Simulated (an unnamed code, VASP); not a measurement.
# Two plane-wave programs on Al3Ru2

INCAR

```
SYSTEM = Al3Ru2
ALGO = Fast
EDIFF = 1E-6
ENCUT = 520
GGA = PS
ISIF = 2
ISMEAR = 0
LASPH = .True.
LCHARG = .False.
LREAL = .False.
LWAVE = .False.
NBANDS = 26
NELM = 80
PREC = Accurate
SIGMA = 0.1
```

The input KPOINTS:

```
k-points
0
Gamma
  16 16 16
  0 0 0
```

Contents of POSCAR:

```
Al3Ru2
1.0
   -1.5389008750      1.5389008750      7.1431020300
    1.5389008750     -1.5389008750      7.1431020300
    1.5389008750      1.5389008750     -7.1431020300
Al Ru
3 2
Direct
    0.0000000000      0.0000000000      0.0000000000
    0.8061846200      0.8061846200      0.0000000000
    0.1938153800      0.1938153800      0.0000000000
    0.6058685700      0.6058685700      0.0000000000
    0.3941314300      0.3941314300      0.0000000000
```

Input for the unnamed code:

```yaml
crystal:
  lattice:
    - [-1.538900875, 1.538900875, 7.14310203]
    - [1.538900875, -1.538900875, 7.14310203]
    - [1.538900875, 1.538900875, -7.14310203]
  atoms:
    - { symbol: Al, position: [0.0, 0.0, 0.0] }
    - { symbol: Al, position: [0.80618462, 0.80618462, 0.0] }
    - { symbol: Al, position: [0.19381538, 0.19381538, 0.0] }
    - { symbol: Ru, position: [0.60586857, 0.60586857, 0.0] }
    - { symbol: Ru, position: [0.39413143, 0.39413143, 0.0] }
basis:
  ecutwfc: 420
kpoints:
  mp_grid: { grid: [16, 16, 16] }
hamiltonian:
  xc: pbesol
scf:
  occupations: { method: gaussian, width: 0.1 }
output:
  forces: true
  stress: true
  eigenvalues: true
  populations: true
```

Alike in both runs: task single point; functional PBEsol; k mesh 16 × 16 × 16; occupations gaussian, width 0.1 eV; no spin polarisation.

```csv
,VASP,unnamed code
version,VASP 6.6.1,unnamed code
potentials or method,"VASP PAW PBE potentials, release 64 (Al, Ru_pv)","scalar-relativistic, plane waves, PAW"
plane-wave cutoff (eV),520,420
valence electrons in the cell,37,41
```

VASP gave:

```
gap on the k mesh at the Fermi level (eV)                     : none
pressure (GPa)                                                : -0.8
traceless stress, the component that is largest in VASP (GPa) : -0.20
rms of the force components (eV/Å)                            : 0.016
```

Which values does the unnamed code return?

gap on the k mesh at the Fermi level (eV): none; pressure (GPa): -1.0; traceless stress, the component that is largest in VASP (GPa): -0.21; rms of the force components (eV/Å): 0.016.

VASP's potentials were made for PBE, not for PBEsol. Atom by atom the forces differ by 0.003 eV/Å (rms over components). A gap of «none» marks a metal or a gap that the smearing closes. The functional is the same, so the differences come from potentials, cutoffs and numerics. VASP's potentials hold 37 valence electrons a cell and the unnamed code's 41, so a difference there can come from the potentials and not from the codes.

Run times:

|  | unnamed code | VASP |
| --- | --- | --- |
| wall time | 30 s | not given |
| run on | 1 thread | 1 core |
| processor | Arm Neoverse V2 | AMD EPYC 9R45 (Zen 5) |
| launch command | `dft run input.yaml --threads 1 --pin off --max-ram 2560MiB --backend cpu --events-out ev --progress --plain --runs-dir out` | `mpirun -np 1 vasp_std > vasp.out` |

Each run was timed once on a shared host, so it is rough. A run may also have computed things that aren't shown. The unnamed code was a development build. These times show the scale of the cost.
